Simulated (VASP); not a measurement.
# SiBF7 in VASP: notebook, part 2 of 2

VASP 6.6.1. The steps go on from the part before.

**3. Single point, PBE**

File INCAR:

```
PREC = Accurate ; ENCUT = 520
EDIFF = 1E-7 ; ISMEAR = -1
SIGMA = 0.02 ; LREAL = Auto
LASPH = T ; NELM = 60
ALGO = Normal ; ISIF = 2
LWAVE = F ; LCHARG = F
GGA = PE ; NBANDS = 103
```

File KPOINTS:

```
regular mesh
0
Gamma
  1 1 1
```

File POSCAR:

```
SiBF7
1.0
    8.0824800000      0.0000000000      0.0000000000
    0.0000000000      8.0824800000      0.0000000000
    0.0000000000      0.0000000000      8.0824800000
B F Si
3 21 3
Direct
    0.7542239511      1.0088363967      0.4593144678
    0.7053280676      0.5717799487      0.5189496293
    0.3018009324      0.8208619137      0.3158312795
    0.7182572676      1.0013386980      0.6114954816
    0.9128510061      0.9721026220      0.4327632113
    0.6516193050      1.0450257842      0.3389182528
    0.7752570993      0.6649815403      0.4011268818
    0.7252105789      0.4124724095      0.5283403114
    0.6257856499      0.6388509467      0.6376013303
    0.4322930586      0.7304441211      0.3607927270
    0.1578352189      0.7586409122      0.2804584731
    0.3428898061      0.9831635835      0.3123051341
    0.5105487425      0.3670160644      0.1744761509
    0.2333442211      0.2569013471      0.1010580911
    0.4025002227      0.4359924182     -0.1194930269
    0.5196177411      0.1523666004     -0.0490443527
    0.2604769823      0.8457923806      0.9436831270
   -0.0362512496      0.8926839287      0.9355544338
    0.1691807465      1.1173674417      0.7954365492
    0.1078010710      0.8012021063      0.6745701814
    1.0249205689      0.5543842979     -0.0795671626
    0.7525536716      0.6510130554      0.0327374766
    0.7742920490      0.3545693896     -0.0400248439
    0.9394641249      0.4695464758      0.2226544328
    0.4083523869      0.3027536103      0.0269842919
    0.1290816680      0.9136923321      0.8380843503
    0.8737788402      0.5057606081      0.0361275252
```

Potentials or basis: VASP PAW PBE potentials, release 64 (B, F, Si).

On the command line:

```
cat potpaw_PBE.64/B/POTCAR potpaw_PBE.64/F/POTCAR potpaw_PBE.64/Si/POTCAR > POTCAR
mpirun -np 1 vasp_gam > vasp.out
```

Run time: 56 s. Hardware: 1 thread of AMD EPYC 7R13 (Zen 3), shared host; peak memory 0.42 GiB.

Results (log left out):

```
Free energy   : -152.4434 eV
Pressure      : 2.0 GPa
Largest force : 6.469 eV/Å
```

Forces on the atoms (eV/Å):
```
B    1.687 -0.320 -1.926
B    1.173  0.252 -1.270
B    1.816  1.446  0.425
F   -1.819  0.174  3.236
F    0.554  0.267 -1.032
F   -0.093  0.244 -0.292
F   -0.342 -0.195  0.248
F    0.422 -1.626 -0.548
F   -1.442  1.571  1.916
F   -0.300 -0.927 -0.007
F   -0.548 -0.174 -0.193
F   -1.318 -0.464 -0.254
F    0.821  0.986  1.549
F   -0.141 -0.085 -0.341
F   -0.417 -0.269  0.638
F   -1.461  0.559  0.561
F    4.406 -1.786  2.997
F   -0.812  0.608  0.318
F   -0.641 -3.081  0.374
F    0.452  0.923  0.453
F    0.166 -0.388  0.084
F   -1.395  1.666  0.249
F    0.649 -0.126  0.080
F   -0.307 -0.125 -1.676
Si   0.910 -1.250 -2.280
Si  -3.243  3.529 -4.345
Si   1.221 -1.410  1.034
```

Stress tensor (GPa, compression positive):
```
 3.30 -1.71  0.20
-1.71  0.43  0.49
 0.20  0.49  2.28
```

Levels at points of the mesh, in eV from the Fermi level:
```csv
k point,band 80,band 81,band 82,band 83,band 84,band 85,band 86,band 87,band 88,band 89
"(0.00, 0.00, 0.00)",-1.15,-1.05,-0.87,-0.85,-0.52,6.48,8.11,8.43,8.62,8.72
```

Caveat: the k points lie up to 0.78 Å⁻¹ apart.

**4. Single point, PBE**

File INCAR:

```
PREC = Accurate
ENCUT = 520
EDIFF = 1E-7
ISMEAR = -1
SIGMA = 0.02
LREAL = Auto
LASPH = True
NELM = 80
ALGO = Normal
ISIF = 2
LWAVE = False
LCHARG = False
GGA = PE
NBANDS = 103
```

File KPOINTS:

```
Automatic mesh
0
Gamma
  1 1 1
```

File POSCAR:

```
SiBF7
1.0
    8.0824800000      0.0000000000      0.0000000000
    0.0000000000      8.0824800000      0.0000000000
    0.0000000000      0.0000000000      8.0824800000
B F Si
3 21 3
Direct
    0.7680563391      1.0110758084      0.4847150874
    0.6785788520      0.5458720591      0.5257297265
    0.3089150855      0.8175089824      0.3036691708
    0.7342548327      1.0104571864      0.6547990221
    0.9189011294      0.9760370579      0.4382070850
    0.6389004365      1.0502222090      0.3812938603
    0.7066271738      0.6162836159      0.3834590373
    0.7254580277      0.3839415625      0.5458968040
    0.5841400164      0.6239297839      0.6391478853
    0.4264656393      0.7094852075      0.3338950421
    0.1624996288      0.7663489424      0.2339133533
    0.3280552504      0.9741564470      0.3239104829
    0.4698805317      0.3919712761      0.1860938722
    0.2191777771      0.2353114391      0.0655615603
    0.3773965417      0.4253397472     -0.1230810345
    0.5250368699      0.1686363591     -0.0239901614
    0.2673189417      0.8354613930      0.9535315893
   -0.0681474003      0.8685824153      0.9789445814
    0.1216953212      1.0802253764      0.8284091022
    0.0907394760      0.7813319674      0.6878581821
    1.0147133058      0.5814428245     -0.1028273500
    0.7228721877      0.6577931526      0.0691248231
    0.8060273579      0.3622403025     -0.0587690907
    0.9585053103      0.4609723748      0.1844112203
    0.4008423157      0.3151260504      0.0271698786
    0.0962575843      0.8876236007      0.8528694163
    0.8651305045      0.5320149261      0.0264522770
```

On the command line:

```
cat potpaw_PBE.64/B/POTCAR potpaw_PBE.64/F/POTCAR potpaw_PBE.64/Si/POTCAR > POTCAR
mpirun -np 1 vasp_gam > vasp.out
```

It took 55 s on 1 thread of AMD EPYC 7R13 (Zen 3), shared host; peak memory 0.42 GiB.

Results (log left out):

```
Free energy   : -152.1164 eV
Pressure      : -0.6 GPa
Largest force : 4.658 eV/Å
```

Forces in eV/Å, atoms in the order of the input:
```
B   -2.371  0.774  1.590
B   -0.966 -1.756  0.802
B   -1.883 -1.309 -1.544
F    0.446 -0.112 -2.154
F    0.215 -0.040 -0.483
F    1.875 -0.512  1.006
F    0.836  0.487 -0.296
F   -0.282  1.586  0.188
F    0.889 -0.500 -0.282
F   -0.122 -0.205  0.196
F    0.984 -0.037  1.149
F    0.228  1.626  0.525
F    0.674  1.203  1.535
F    1.457  0.831  0.273
F   -0.105  2.009 -1.861
F   -0.541  0.405  0.190
F   -1.571  0.274 -1.291
F    1.973  0.519 -1.780
F   -0.489 -0.394 -0.918
F   -0.161  0.745 -0.099
F   -1.241 -0.091  1.027
F    0.065 -0.288 -0.467
F   -0.687  0.892  0.034
F   -0.232  0.715  0.255
Si  -1.426 -4.429  0.224
Si   0.541 -0.414  2.863
Si   1.892 -1.979 -0.681
```

Stress tensor (GPa, compression positive):
```
-2.72  1.05  0.78
 1.05  0.75 -0.68
 0.78 -0.68  0.25
```

Levels at points of the mesh, in eV from the Fermi level:
| k point | band 81 | band 82 | band 83 | band 84 | band 85 | band 86 | band 87 | band 88 |
| --- | --- | --- | --- | --- | --- | --- | --- | --- |
| (0.00, 0.00, 0.00) | -0.71 | -0.66 | -0.59 | -0.53 | 6.51 | 7.98 | 8.14 | 8.36 |

Caveat: the k points lie up to 0.78 Å⁻¹ apart.

**5. Relaxation of the atoms, PBE**

File INCAR:

```
SYSTEM = SiBF7
PREC = Accurate
ENCUT = 520
EDIFF = 1E-7
ISMEAR = -1
SIGMA = 0.02
LREAL = Auto
LASPH = .TRUE.
NELM = 60
ALGO = Normal
ISIF = 2
LWAVE = .FALSE.
LCHARG = .FALSE.
GGA = PE
IBRION = 2
NSW = 35
EDIFFG = -0.3
```

File KPOINTS:

```
regular mesh
0
G
  1 1 1
  0 0 0
```

File POSCAR:

```
SiBF7
1.0
    8.0824800000      0.0000000000      0.0000000000
    0.0000000000      8.0824800000      0.0000000000
    0.0000000000      0.0000000000      8.0824800000
B F Si
3 21 3
Direct
    0.8073762000      0.9831073000      0.5019843000
    0.6611821000      0.5218138000      0.5409907000
    0.3092914000      0.8093652000      0.3094163000
    0.8335240000      1.0847770000      0.6273754000
    0.9275558000      0.8854035000      0.4495038000
    0.6610490000      0.9791415000      0.4290736000
    0.6688221000      0.6038783000      0.3997448000
    0.7692162000      0.4031784000      0.5725761000
    0.5455081000      0.5583848000      0.6506513000
    0.3962010000      0.7255909000      0.4197429000
    0.2234231000      0.7296520000      0.1953295000
    0.3082500000      0.9728526000      0.3131766000
    0.5454869000      0.4728568000      0.1035902000
    0.3209789000      0.2472753000      0.1309057000
    0.3252051000      0.4382302000     -0.1251322000
    0.5523003000      0.2168009000     -0.0872657000
    0.2664100000      0.9501281000      0.9429586000
   -0.0107136000      0.8526733000      0.8174910000
    0.1005374000      1.1447507000      0.7515289000
    0.2458798000      0.8873663000      0.6304262000
    1.0624665000      0.5293121000     -0.0994210000
    0.8332748000      0.6315428000      0.0982076000
    0.7975601000      0.3555455000     -0.0585948000
    1.0114445000      0.3785633000      0.1775421000
    0.4359928000      0.3437908000      0.0055245000
    0.1505284000      0.9587296000      0.7856012000
    0.9261865000      0.4737409000      0.0294335000
```

On the command line:

```
cat potpaw_PBE.64/B/POTCAR potpaw_PBE.64/F/POTCAR potpaw_PBE.64/Si/POTCAR > POTCAR
mpirun -np 1 vasp_gam > vasp.out
```

Run time: 26 min. Hardware: 1 thread of AMD EPYC 7R13 (Zen 3), shared host; peak memory 0.48 GiB.

The run converged. Its results:

| Quantity | Value |
| --- | --- |
| Free energy | -153.5052 eV |
| Energy gained by relaxing | 24.9 meV/atom |
| Ionic steps | 30 |
| Pressure after relaxing | 1.3 GPa |
| Largest force after relaxing | 0.291 eV/Å |

Forces in eV/Å, atoms in the order of the input:
```
B    0.058  0.116 -0.048
B   -0.145 -0.121 -0.120
B   -0.068 -0.160 -0.020
F   -0.070 -0.082  0.113
F    0.062 -0.039 -0.028
F   -0.087  0.006 -0.141
F    0.049  0.144 -0.022
F    0.133 -0.044  0.047
F    0.092  0.125  0.124
F    0.107 -0.080  0.046
F   -0.082 -0.002  0.064
F   -0.019  0.115  0.052
F   -0.159  0.034  0.208
F    0.009 -0.079  0.065
F    0.058  0.098 -0.129
F    0.080 -0.038 -0.001
F   -0.037 -0.010 -0.067
F   -0.027 -0.070  0.053
F    0.009  0.085 -0.044
F   -0.088 -0.022 -0.079
F    0.008  0.028  0.023
F   -0.041  0.051 -0.080
F   -0.049 -0.161 -0.141
F   -0.118  0.013  0.182
Si   0.121 -0.048 -0.005
Si   0.069 -0.086  0.072
Si   0.135  0.225 -0.126
```

Stress tensor (GPa, compression positive):
```
 1.46  0.07  0.01
 0.07  1.23 -0.19
 0.01 -0.19  1.17
```

Step by step:
```tsv
step	energy change (eV)	largest force (eV/Å)	pressure (GPa)
1	0.0000	0.8752	1.87
2	-0.0479	1.8452	2.18
3	-0.0832	1.0018	2.03
4	-0.1736	0.5139	2.00
5	-0.1911	0.6435	2.00
6	-0.2526	0.3396	1.71
7	-0.2582	0.4169	1.60
8	-0.2868	0.6107	1.34
9	-0.2881	0.8495	1.28
10	-0.3109	0.6233	1.20
11	-0.3570	0.4929	0.96
12	-0.3504	1.2437	0.46
13	-0.3702	0.6376	0.73
14	-0.4009	0.3482	0.97
15	-0.4122	0.4086	1.22
16	-0.4382	0.3527	1.45
17	-0.4598	0.5543	1.87
18	-0.4848	0.4879	1.77
19	-0.5369	0.4870	1.47
20	-0.5379	1.5291	0.83
21	-0.5549	0.9954	1.16
22	-0.5758	0.7031	1.02
23	-0.5954	0.5684	0.73
24	-0.5957	0.5851	0.69
25	-0.6095	0.4976	0.81
26	-0.6322	0.5025	1.17
27	-0.6335	0.6334	1.29
28	-0.6486	0.3304	1.34
29	-0.6618	0.3416	1.47
30	-0.6732	0.2907	1.29
```

Final structure:
```cif
data_structure
_symmetry_space_group_name_H-M 'P 1'
_symmetry_Int_Tables_number 1
_cell_length_a 8.0825
_cell_length_b 8.0825
_cell_length_c 8.0825
_cell_angle_alpha 90.000
_cell_angle_beta 90.000
_cell_angle_gamma 90.000
_cell_volume 528.00
loop_
_atom_site_label
_atom_site_type_symbol
_atom_site_fract_x
_atom_site_fract_y
_atom_site_fract_z
_atom_site_occupancy
B1 B 0.78702 0.98161 0.48404 1
B2 B 0.69264 0.51953 0.54715 1
B3 B 0.28997 0.79900 0.29601 1
F1 F 0.79166 0.06726 0.62342 1
F2 F 0.91826 0.89257 0.43979 1
F3 F 0.65415 0.98715 0.38872 1
F4 F 0.71296 0.60201 0.40717 1
F5 F 0.78275 0.38578 0.57489 1
F6 F 0.58133 0.56857 0.65710 1
F7 F 0.38070 0.70691 0.39637 1
F8 F 0.18910 0.72273 0.18997 1
F9 F 0.29862 0.96192 0.29951 1
F10 F 0.55317 0.44275 0.10399 1
F11 F 0.29442 0.26233 0.12761 1
F12 F 0.35056 0.42564 0.85916 1
F13 F 0.52834 0.17240 0.93044 1
F14 F 0.27892 0.93580 0.95490 1
F15 F 0.98250 0.88867 0.84022 1
F16 F 0.13610 0.16054 0.78150 1
F17 F 0.23843 0.88942 0.64565 1
F18 F 0.05993 0.55679 0.90205 1
F19 F 0.82557 0.64970 0.09387 1
F20 F 0.81664 0.36437 0.94110 1
F21 F 0.01348 0.40670 0.18466 1
Si1 Si 0.43196 0.32538 0.00465 1
Si2 Si 0.15748 0.96757 0.80516 1
Si3 Si 0.92828 0.49535 0.03324 1
```

Levels at points of the mesh, in eV from the Fermi level:
```tsv
k point	band 82	band 83	band 84	band 85	band 86	band 87
(0.00, 0.00, 0.00)	-0.68	-0.60	-0.48	6.97	8.54	8.80
```

Caveat: the k points lie up to 0.78 Å⁻¹ apart; the relaxation stopped at a loose force limit of 0.3 eV/Å, so its end isn't a converged minimum.

**6. Overview**

| task | cell | pressure (GPa) | largest force (eV/Å) |
| --- | --- | --- | --- |
| single point | as given, atomic positions A | -0.5 | 3.50 |
| single point | as given, atomic positions B | 2.0 | 6.47 |
| single point | as given, atomic positions C | -0.6 | 4.66 |
| relaxation of the atoms | atoms relaxed, atomic positions D | 1.3 | 0.29 |

Alike in all rows: level PBE; potentials or basis VASP PAW PBE potentials, release 64 (B, F, Si); no spin polarisation; k mesh 1 × 1 × 1; cutoff (eV) 520; smearing fermi-dirac 0.02 eV.

Caveats: all runs use coarse meshes; the relaxation stopped at a loose force limit of 0.3 eV/Å, so its end isn't a converged minimum (at least some runs).

Absolute energies hang on the potentials; compare differences alone.
